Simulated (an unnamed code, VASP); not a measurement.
# Two plane-wave programs on Sn

```
Sn
1.0
    -1.95149    1.95149    1.86623
     1.95149   -1.95149    1.86623
     1.95149    1.95149   -1.86623
Sn
1
Cartesian
  0.0000 0.0000 0.0000
```

Change from the starting cell: strain +0.030 along x and y, -0.015 along z, atoms carried along.

Alike in both runs: task single point; functional PBEsol; k mesh 18 × 18 × 18; occupations gaussian, width 0.15 eV; no spin polarisation.

|  | VASP | unnamed code |
| --- | --- | --- |
| version | VASP 6.6.1 | unnamed code |
| potentials or method | VASP PAW PBE potentials, release 64 (Sn_d) | scalar-relativistic, plane waves, PAW |
| plane-wave cutoff (eV) | 520 | 420 |
| valence electrons in the cell | 14 | 14 |

|  | VASP | unnamed code | unnamed code less VASP |
| --- | --- | --- | --- |
| gap on the k mesh at the Fermi level (eV) | none | none | - |
| pressure (GPa) | -3.7 | -3.8 | -0.03 |
| traceless stress, the component that is largest in VASP (GPa) | -0.51 | -0.52 | -0.003 |

VASP's potentials were made for PBE, not for PBEsol. A gap of «none» marks a metal or a gap that the smearing closes. With one functional, cell and mesh, what is left measures potentials, basis and numerics.

Cost of the runs:

|  | VASP | unnamed code |
| --- | --- | --- |
| wall time | not given | 16 s |
| run on | 1 core | 1 thread |
| processor | Intel Xeon 6975P-C (Granite Rapids) | Intel Xeon at 2.5 GHz (Skylake/Cascade Lake) |
| launch command | `mpirun -np 1 vasp_std > vasp.out` | `dft run input.yaml --threads 1 --pin off --max-ram 2560MiB --backend cpu --events-out ev --progress --plain --runs-dir out` |

Each time is that of a single run on a host shared with other jobs, which can slow it. A run may also have computed things that aren't shown. The unnamed code was a development build.
